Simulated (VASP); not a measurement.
Wanted: the native input for a VASP 6.6.1 run.

```yaml
Task: single point
Functional: PBEsol
Potentials_or_basis: VASP PAW PBE potentials, release 64 (Li_sv, Br)
Cutoff: 750 eV
k_mesh: 5 × 5 × 5
Occupations: methfessel-paxton, width 0.01 eV
Spin: no spin polarisation
Dipole_correction: no
Further_INCAR_settings: ALGO = Normal; EDIFF = 1e-06; NBANDS = 12
```

The structure of LiBr lies in POSCAR:

```
LiBr
1.0
    0.0000000000      2.7072110837      2.7072110837
    2.7072110837      0.0000000000      2.7072110837
    2.7072110837      2.7072110837      0.0000000000
Li Br
1 1
Direct
    0.0000000000      0.0000000000      0.0000000000
    0.5000000000      0.5000000000      0.5000000000
```

These files were run (other wordings do the same):

INCAR

```
PREC = Accurate
ENCUT = 750
EDIFF = 1E-6
ISMEAR = 1
SIGMA = 0.01
LREAL = False
LASPH = True
NELM = 120
ALGO = Normal
ISIF = 2
LWAVE = False
LCHARG = True
GGA = PS
LELF = True
LVHAR = True
NBANDS = 12
GGA_COMPAT = False
```

KPOINTS

```
Automatic mesh
0
Gamma
  5 5 5
```

Potentials or basis: VASP PAW PBE potentials, release 64 (Li_sv, Br).

The run is started by

```sh
$ cat potpaw_PBE.64/Li_sv/POTCAR potpaw_PBE.64/Br/POTCAR > POTCAR
$ mpirun -np 1 vasp_std > vasp.out
```

Results of the run:

| Item | Value |
| --- | --- |
| Pressure | 0.0 GPa |
| Band gap on the k mesh | 4.98 eV |

Caveat: the PAW data sets were made with another functional, which shifts forces and pressure a little.

It took 10 s on 1 thread of AMD EPYC 7R13 Processor (Zen 3) (shared host), peak memory 0.17 GiB.
